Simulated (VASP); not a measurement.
**AlRu4: single point with PBE**

AlRu4:

```
Al Ru
1.0
     4.08291    0.00000    0.00000
    -2.04146    3.53590    0.00000
     0.00000    0.00000    7.55682
Al Ru
1 4
Direct
  0.00000 0.00000 0.50000
  0.33333 0.66667 0.00000
  0.66667 0.33333 0.00000
  0.00000 0.00000 0.17719
  0.00000 0.00000 0.82281
```

The cell was generated, and may not be a known phase.

- Program: VASP 6.6.1
- Task: single point
- Functional: PBE
- Potentials or basis: VASP PAW PBE potentials, release 64 (Al, Ru_pv)
- Cutoff: 500 eV
- k mesh: 6 × 6 × 2
- Occupations: gaussian, width 0.2 eV
- Spin: no spin polarisation
- Dipole correction: no
- Further INCAR settings: ALGO = Normal; EDIFF = 1e-06; NBANDS = 38

```yaml
Pressure: 0.0 GPa
Largest_force: 0.006 eV/Å
Band_gap_on_the_k_mesh: zero (an odd number of electrons rules out a gap without spin polarisation)
```

Forces in eV/Å, atoms in the order of the input:
```
Al   0.000  0.000  0.000
Ru   0.000  0.000  0.000
Ru   0.000  0.000  0.000
Ru   0.000  0.000 -0.006
Ru   0.000  0.000  0.006
```

Levels at points of the mesh, in eV from the Fermi level:
```tsv
k point	band 27	band 28	band 29	band 30	band 31	band 32
(0.00, 0.00, 0.00)	-1.21	-0.41	-0.05	0.60	0.60	0.67
(0.50, 0.00, 0.00)	-1.25	-0.78	-0.73	-0.48	-0.16	1.00
(0.00, 0.00, 0.50)	-1.41	-0.04	0.53	0.53	0.77	0.77
(0.50, 0.00, 0.50)	-1.22	-0.85	-0.83	-0.40	1.05	1.30
```

Wall time 56 s on 1 thread of Intel Xeon 8481C, with other jobs on the host, peak memory 0.23 GiB.

Caveat: the k points lie up to 0.42 Å⁻¹ apart, too coarse for converged energies and pressures of a metal.
